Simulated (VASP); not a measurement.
# NbSnSe4 (F-43m) in VASP: notebook, part 3 of 3

VASP 6.6.1. Earlier steps stand in the parts before.

**5. Relaxation of cell and atoms, PBE**

This run uses another cell than the first one, of 26.81 Å³/atom.

File INCAR:

```
SYSTEM = NbSnSe4
PREC = Accurate
ENCUT = 500
EDIFF = 1E-7
ISMEAR = 0
SIGMA = 0.15
LREAL = .FALSE.
LASPH = .TRUE.
NELM = 120
ALGO = Normal
ISIF = 3
LWAVE = .FALSE.
LCHARG = .FALSE.
GGA = PE
IBRION = 2
NSW = 36
EDIFFG = -0.08
GGA_COMPAT = .FALSE.
NELMIN = 4
```

File KPOINTS:

```
regular mesh
0
G
  3 3 3
  0 0 0
```

File POSCAR:

```
NbSnSe4
1.0
    0.0000000000      4.3163875800      4.3163875800
    4.3163875800      0.0000000000      4.3163875800
    4.3163875800      4.3163875800      0.0000000000
Nb Sn Se
1 1 4
Direct
    0.7500000000      0.7500000000      0.7500000000
    0.0000000000      0.0000000000      0.0000000000
    0.8746250300      0.3751249900      0.3751249900
    0.3751249900      0.3751249900      0.3751249900
    0.3751249900      0.8746250300      0.3751249900
    0.3751249900      0.3751249900      0.8746250300
```

Potentials or basis: VASP PAW PBE potentials, release 64 (Nb_sv, Sn_d, Se).

Run with:

```console
cat potpaw_PBE.64/Nb_sv/POTCAR potpaw_PBE.64/Sn_d/POTCAR potpaw_PBE.64/Se/POTCAR > POTCAR
mpirun -np 1 vasp_std > vasp.out
```

OUTCAR:

```text
SYSTEM = NbSnSe4
   PREC = Accurate
   ENCUT = 500
   EDIFF = 1E-7
   ISMEAR = 0
   LREAL = .FALSE.
   LASPH = .TRUE.
   NELM = 120
   ISIF = 3
   GGA = PE
   IBRION = 2
   NSW = 36
   EDIFFG = -0.08
   NELMIN = 4

 ion  position               nearest neighbor table
   1  0.750  0.750  0.750-
   2  0.000  0.000  0.000-
   3  0.875  0.375  0.375-
   4  0.375  0.375  0.375-
   5  0.375  0.875  0.375-
   6  0.375  0.375  0.875-

  LATTYP: Found a face centered cubic cell.
 ALAT       =     8.6327751600

  Lattice vectors:

 A1 = (   0.0000000000,   4.3163875800,   4.3163875800)
 A2 = (   4.3163875800,   0.0000000000,   4.3163875800)
 A3 = (   4.3163875800,   4.3163875800,   0.0000000000)

Analysis of symmetry for initial positions (statically):
=====================================================================
 Subroutine PRICEL returns:
 Original cell was already a primitive cell.

 Routine SETGRP: Setting up the symmetry group for a
 face centered cubic supercell.

 Subroutine GETGRP returns: Found 24 space group operations
 (whereof 24 operations were pure point group operations)
 out of a pool of 48 trial point group operations.

The static configuration has the point symmetry T_d .

Analysis of symmetry for dynamics (positions and initial velocities):
=====================================================================
 Subroutine PRICEL returns:
 Original cell was already a primitive cell.

 Routine SETGRP: Setting up the symmetry group for a
 face centered cubic supercell.

 Subroutine GETGRP returns: Found 24 space group operations
 (whereof 24 operations were pure point group operations)
 out of a pool of 48 trial point group operations.

The dynamic configuration has the point symmetry T_d .

 Subroutine INISYM returns: Found 24 space group operations
 (whereof 24 operations are pure point group operations),
 and found     1 'primitive' translations

----------------------------------------------------------------------------------------

                                     Primitive cell

  volume of cell :     160.8390

  direct lattice vectors                    reciprocal lattice vectors
     0.000000000  4.316387580  4.316387580    -0.115837605  0.115837605  0.115837605
     4.316387580  0.000000000  4.316387580     0.115837605 -0.115837605  0.115837605
     4.316387580  4.316387580  0.000000000     0.115837605  0.115837605 -0.115837605

  length of vectors
     6.104293856  6.104293856  6.104293856     0.200636617  0.200636617  0.200636617

  position of ions in fractional coordinates (direct lattice)
     0.750000000  0.750000000  0.750000000
     0.000000000  0.000000000  0.000000000
     0.874625030  0.375124990  0.375124990
     0.375124990  0.375124990  0.375124990
     0.375124990  0.874625030  0.375124990
     0.375124990  0.375124990  0.874625030

  ion indices of the primitive-cell ions
   primitive index   ion index
                 1           1
                 2           2
                 3           3
                 4           4
                 5           5
                 6           6

----------------------------------------------------------------------------------------

 KPOINTS: regular mesh

Automatic generation of k-mesh.
 Grid dimensions read from file:
 generate k-points for:    3    3    3

 Generating k-lattice:

  Cartesian coordinates                     Fractional coordinates (reciprocal lattice)
    -0.038612535  0.038612535  0.038612535     0.333333333  0.000000000  0.000000000
     0.038612535 -0.038612535  0.038612535     0.000000000  0.333333333  0.000000000
     0.038612535  0.038612535 -0.038612535     0.000000000  0.000000000  0.333333333

  Length of vectors
     0.066878872  0.066878872  0.066878872

  Shift w.r.t. Gamma in fractional coordinates (k-lattice)
     0.000000000  0.000000000  0.000000000

 Subroutine IBZKPT returns following result:
 ===========================================

 Found      4 irreducible k-points:

 Following reciprocal coordinates:
            Coordinates               Weight
  0.000000  0.000000  0.000000      1.000000
  0.333333  0.000000  0.000000      8.000000
  0.333333  0.333333  0.000000      6.000000
 -0.333333  0.333333  0.000000     12.000000
   k-points           NKPTS =      4   k-points in BZ     NKDIM =      4   number of bands    NBANDS=     30
   number of dos      NEDOS =    301   number of ions     NIONS =      6
   total plane-waves  NPLWV = 110592
   dimension x,y,z NGX =    48 NGY =   48 NGZ =   48
   dimension x,y,z NGXF=    96 NGYF=   96 NGZF=   96
   ions per type =               1   1   4
   NGX,Y,Z   is equivalent  to a cutoff of  13.07, 13.07, 13.07 a.u.
   NGXF,Y,Z  is equivalent  to a cutoff of  26.14, 26.14, 26.14 a.u.
 SYSTEM =  NbSnSe4
   PREC   = accura    normal or accurate (medium, high low for compatibility)
   ISTART =      0    job   : 0-new  1-cont  2-samecut
   ICHARG =      2    charge: 1-file 2-atom 10-const
   ISPIN  =      1    spin polarized calculation?
   LNONCOLLINEAR =      F non collinear calculations
   LSORBIT =      F    spin-orbit coupling
   LASPH  =      T    aspherical Exc in radial PAW
   ENCUT  =  500.0 eV  36.75 Ry    6.06 a.u.  11.13 11.13 11.13*2*pi/ulx,y,z
   NELM   =    120;   NELMIN=  4; NELMDL= -5     # of ELM steps
   EDIFF  = 0.1E-06   stopping-criterion for ELM
   LREAL  =      F    real-space projection
   EDIFFG = -.8E-01   stopping-criterion for IOM
   NSW    =     36    number of steps for IOM
   IBRION =      2    ionic relax: 0-MD 1-quasi-New 2-CG
   NFREE  =      1    steps in history (QN), initial steepest desc. (CG)
   ISIF   =      3    stress and relaxation
   ISYM   =      2    0-nonsym 1-usesym 2-fastsym
   POTIM  = 0.5000    time-step for ionic-motion
   TEBEG  =    0.0;   TEEND  =   0.0 temperature during run
   PSTRESS=    0.0 pullay stress
   NELECT =      51.0000    total number of electrons
   NUPDOWN=      -1.0000    fix difference up-down
   EMIN   =  10.00;   EMAX   =-10.00  energy-range for DOS
   EFERMI =   0.00;   METHOD = LEGACY
   ISMEAR =     0;   SIGMA  =   0.15  broadening in eV -4-tet -1-fermi 0-gaus
   EFERMI_NEDOS =   21; number of points for ismear=-14 and -15
   IALGO  =     38    algorithm
   IMIX   =      4    mixing-type and parameters
     AMIX     =   0.40;   BMIX     =  1.00
     AMIX_MAG =   1.60;   BMIX_MAG =  1.00
  volume/ion in A,a.u.               =      26.81       180.90
  Fermi-wavevector in a.u.,A,eV,Ry     =   1.116352  2.109599 16.956146  1.246242
  Thomas-Fermi vector in A             =   2.252965
   LORBIT       =      0    0 simple, 1 ext, 2 COOP (PROOUT), +10 PAW based schemes
   GGA     = PE    functional components
   LHFCALC =     F    Hartree Fock is set to
   AEXX    =    0.0000 exact exchange contribution
   IVDW    =     0    specifies the selected vdW correction
   LEPSILON=     F    determine dielectric tensor
   LRPA    =     F    only Hartree local field effects (RPA)
 conjugate gradient relaxation of ions
 non-spin polarized calculation
 Gauss-broadening in eV      SIGMA  =   0.15
  energy-cutoff  :      500.00
  volume of cell :      160.84
 maximum number of plane-waves:      4105
 NGX is ok and might be reduce to    48
   NGX = 23   NGY = 23   NGZ = 23

--------------------------------------- Ionic step        1  -------------------------------------------

 number of electron      51.0000005 magnetization

 Free energy of the ion-electron system (eV)
  ---------------------------------------------------
  ext. energy  EPLUGINS =         0.00000000
  ---------------------------------------------------
  free energy    TOTEN  =       -22.64649518 eV

  energy without entropy =      -22.51832755  energy(sigma->0) =      -22.58241137

 E-fermi :   4.8116     XC(G=0):  -9.7182

 val. band max:        4.7609244284   @ k =  -0.3333   0.3333   0.0000
 cond. band min:       4.8374246491   @ k =  -0.3333   0.3333   0.0000
 fundamental gap:      0.0765002206
 Fermi energy:         4.8116272806

 k-point     1 :       0.0000    0.0000    0.0000
  band No.  band energies     occupation
      1     -51.3440      2.00000
      2     -27.3341      2.00000
      3     -27.3341      2.00000
      4     -27.3341      2.00000
      5     -16.9924      2.00000
      6     -16.9924      2.00000
[... 198 lines left out ...]
  energy  without entropy=      -23.7342135914  energy(sigma->0) =      -23.78544182

--------------------------------------- Ionic step        3  -------------------------------------------

 number of electron      51.0000000 magnetization

 Free energy of the ion-electron system (eV)
  ---------------------------------------------------
  ext. energy  EPLUGINS =         0.00000000
  ---------------------------------------------------
  free energy    TOTEN  =       -23.84488782 eV

  energy without entropy =      -23.74097406  energy(sigma->0) =      -23.79293094

 E-fermi :   7.2563     XC(G=0): -10.7511

 val. band max:        7.1640289491   @ k =  -0.3333   0.3333   0.0000
 cond. band min:       7.3291274615   @ k =  -0.3333   0.3333   0.0000
 fundamental gap:      0.1650985124
 Fermi energy:         7.2562877032

 k-point     1 :       0.0000    0.0000    0.0000
  band No.  band energies     occupation
      1     -48.7775      2.00000
      2     -24.7781      2.00000
      3     -24.7781      2.00000
      4     -24.7781      2.00000
      5     -14.3478      2.00000
      6     -14.3478      2.00000
[... 154 lines left out ...]
  FREE ENERGIE OF THE ION-ELECTRON SYSTEM (eV)
  ---------------------------------------------------
  free  energy   TOTEN  =       -23.8448878150 eV

  energy  without entropy=      -23.7409740554  energy(sigma->0) =      -23.79293094

 reached required accuracy - stopping structural energy minimisation
```

Run time: 2.1 min. Hardware: 1 thread of Intel Xeon Platinum 8488C (Sapphire Rapids), shared host; peak memory 0.34 GiB.

Results:

- Free energy: -23.8449 eV
- Relaxed volume: 21.40 Å³/atom
- Relaxed cell: a = 5.663 Å, b = 5.663 Å, c = 5.663 Å, α = 60.00°, β = 60.00°, γ = 60.00°
- Space group after relaxing (to 0.1 Å): F-43m (No. 216)
- Energy gained by relaxing: 199.7 meV/atom
- Ionic steps: 3
- Pressure after relaxing: 0.0 GPa
- Largest force after relaxing: 0.027 eV/Å
- Band gap on the k mesh: zero (an odd number of electrons rules out a gap without spin polarisation)

Forces in eV/Å, atoms in the order of the input:
```
Nb   0.000  0.000  0.000
Sn   0.000  0.000  0.000
Se   0.016 -0.016 -0.016
Se   0.016  0.016  0.016
Se  -0.016  0.016 -0.016
Se  -0.016 -0.016  0.016
```

The path:
| step | energy change (eV) | largest force (eV/Å) | pressure (GPa) | volume (Å³) |
| --- | --- | --- | --- | --- |
| 1 | 0.0000 | 0.0577 | -9.58 | 160.84 |
| 2 | -1.1902 | 0.0239 | 1.26 | 126.33 |
| 3 | -1.1984 | 0.0270 | 0.03 | 128.42 |

Final structure:
```
Nb Sn Se
1.0
     0.00000    4.00439    4.00439
     4.00439    0.00000    4.00439
     4.00439    4.00439    0.00000
Nb Sn Se
1 1 4
Cartesian
  6.0066 6.0066 6.0066
  0.0000 0.0000 0.0000
  3.0057 5.0031 5.0031
  3.0057 3.0057 3.0057
  5.0031 3.0057 5.0031
  5.0031 5.0031 3.0057
```

Levels at points of the mesh, in eV from the Fermi level:
| k point | band 23 | band 24 | band 25 | band 26 | band 27 | band 28 |
| --- | --- | --- | --- | --- | --- | --- |
| (0.00, 0.00, 0.00) | -0.79 | 1.09 | 1.09 | 1.12 | 1.12 | 1.12 |

Caveat: the k points lie up to 0.45 Å⁻¹ apart in the final cell, too coarse for converged energies and pressures of a metal; the volume moved by over 15 % at a fixed basis, so the end points are rough; spin-orbit coupling is left out, which moves the levels of the heavy elements.

**6. Overview**

```tsv
cell	gap on the mesh (eV)	pressure (GPa)	relaxed volume (Å³/atom)	largest force (eV/Å)
relaxed from a = 5.859 Å, angles 60.0°, 6 atoms, atomic positions A	none	-0.1	21.45	0.04
relaxed from a = 5.917 Å, angles 60.0°, 6 atoms, atomic positions A	none	0.0	21.40	0.06
relaxed from a = 5.934 Å, angles 60.0°, 6 atoms, atomic positions B	none	0.0	21.40	-
relaxed from a = 6.104 Å, angles 60.0°, 6 atoms, atomic positions B	none	0.0	21.40	0.03
```

Alike in all rows: task relaxation of cell and atoms; level PBE; potentials or basis VASP PAW PBE potentials, release 64 (Nb_sv, Sn_d, Se); no spin polarisation; k mesh 3 × 3 × 3; cutoff (eV) 500; smearing gaussian 0.15 eV.

Caveats: all runs use coarse meshes; spin-orbit coupling is left out, which moves the levels of the heavy elements; the relaxation stopped at a loose force limit of 0.08 eV/Å, so its end isn't a converged minimum (at least some runs); the volume moved by over 15 % at a fixed basis, so the end points are rough (at least some runs).

Absolute energies hang on the potentials; compare differences alone.
